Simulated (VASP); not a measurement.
Input of a VASP 6.6.1 run:

File INCAR:

```
ALGO = Normal
DIPOL = 0.5 0.5 0.299
EDIFF = 1E-6
ENCUT = 400
GGA = PE
GGA_COMPAT = F
IDIPOL = 3
ISIF = 2
ISMEAR = 0
LASPH = T
LCHARG = F
LDIPOL = T
LREAL = F
LWAVE = F
NBANDS = 18
NELM = 120
NELMDL = -8
PREC = Accurate
SIGMA = 0.1
```

KPOINTS

```
k-points
0
Gamma
  6 6 1
```

The input POSCAR:

```
InP2
1.0
    4.0899989724      0.0000002663      0.0000000000
   -2.0449997168      3.5420428784      0.0000000000
    0.0000000000      0.0000000000     30.0905399200
In P
1 2
Direct
    0.0000000000      0.0000000000      0.2990973251
    0.3333333333      0.6666666667      0.2594006742
    0.6666666667      0.3333333333      0.3387939760
```

Potentials or basis: VASP PAW PBE potentials, release 64 (In_d, P).

Run with:

```console
$ cat potpaw_PBE.64/In_d/POTCAR potpaw_PBE.64/P/POTCAR > POTCAR
$ mpirun -np 1 vasp_std > vasp.out
```

(1) What does it give for the band gap on the k mesh?

(2) Estimate the largest force.

Answers

(1) zero (an odd number of electrons rules out a gap without spin polarisation).

(2) 0.011 eV/Å.

Caveat: spin-orbit coupling is left out, which moves the levels of the heavy elements; an odd number of electrons without spin polarisation forces a metal; a magnetic or distorted state may lie lower.

Run time: the PBE single point behind this (3 atoms in its input) took 1.9 min on one MPI rank of Intel Xeon (Emerald Rapids). The host was shared, so the time is rough.
